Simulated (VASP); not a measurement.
FeSi:

```
Fe Si
1.0
     0.00000    2.58770    2.58770
     2.58770    0.00000    2.58770
     2.58770    2.58770    0.00000
Fe Si
1 1
Direct
  0.00000 0.00000 0.00000
  0.25000 0.25000 0.25000
```

Base run:

* Program: VASP 6.6.1
* Functional: r2SCAN
* Potentials or basis: VASP PAW PBE potentials, release 64 (Fe, Si)
* Cutoff: 520 eV
* k mesh: 14 × 14 × 14
* Occupations: gaussian, width 0.1 eV
* Spin: collinear spin, ferromagnetic start
* Starting moments: [3.0, 0.0] μB

Its results: pressure 6.2 GPa; net moment 2.00 μB per cell; site moments Fe +2.24; Si -0.17 μB.

**Question.** The run is repeated on the same cell with these changes: functional from r2SCAN to PBE. What comes out?

**Answer.** Pressure 0.0 GPa; net moment 1.10 μB per cell; site moments Fe +1.26; Si -0.10 μB.

Caveats: the cell stands under pressure (at least some runs); the PAW data sets were made with another functional, which shifts forces and pressure a little (at least some runs).

Wall time of the runs with 2 atoms in the input: PBE single point, 55 s; r2SCAN single point, 4.7 min. They ran on one MPI rank of Intel Xeon 6975P-C (Granite Rapids). The times give a sense of scale, and aren't a controlled comparison. The hosts were shared with other jobs.
